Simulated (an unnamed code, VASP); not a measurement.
**MgSnO2 in VASP and in the unnamed code**

```xyz
4
Lattice="-1.9367 1.9367 4.7015 1.9367 -1.9367 4.7015 1.9367 1.9367 -4.7015" Properties=species:S:1:pos:R:3 pbc="T T T"
Mg    0.0000    0.0000    5.4335
Sn    0.0000    0.0000    8.4685
O     1.9367    0.0000    0.0995
O     0.0000    1.9367    0.0995
```

Change from the starting cell: the structure that the rattled cell fell into.

Alike in both runs: functional PBE; k mesh 10 × 10 × 10; occupations gaussian, width 0.02 eV; no spin polarisation.

The unnamed code relaxed the structure, and its values are those at the end. VASP's run is a single point on that final structure, the one shown.

|  | VASP | unnamed code |
| --- | --- | --- |
| version | VASP 6.6.1 | unnamed code |
| potentials or method | VASP PAW PBE potentials, release 64 (Mg, Sn_d, O) | scalar-relativistic, plane waves, PAW |
| plane-wave cutoff (eV) | 520 | 420 |
| valence electrons in the cell | 28 | 36 |

|  | VASP | unnamed code | unnamed code less VASP |
| --- | --- | --- | --- |
| gap on the k mesh at the Fermi level (eV) | 1.79 | 1.82 | +0.032 |
| least direct gap on the mesh (eV) | 2.00 | 2.03 | +0.026 |
| pressure (GPa) | 0.0 | 0.0 | +0.05 |
| rms of the force components (eV/Å) | 0.026 | 0.000 | -0.0260 |

The functional is the same, so the differences come from potentials, cutoffs and numerics. VASP's potentials hold 28 valence electrons a cell and the unnamed code's 36, so a difference there can come from the potentials and not from the codes.

How long it took:

|  | VASP | unnamed code |
| --- | --- | --- |
| wall time | not given | 102 s |
| run on | 1 core | 1 thread |
| processor | Intel Xeon 8259CL | Intel Xeon at 2.7 GHz |
| launch command | `mpirun -np 1 vasp_std > vasp.out` | `dft run input.yaml --threads 1 --pin off --max-ram 2560MiB --backend cpu --events-out ev --progress --plain --runs-dir out` |

Each time is that of a single run on a host shared with other jobs, which can slow it. The unnamed code's time covers its whole relaxation, of 6 steps. The unnamed code was a development build.
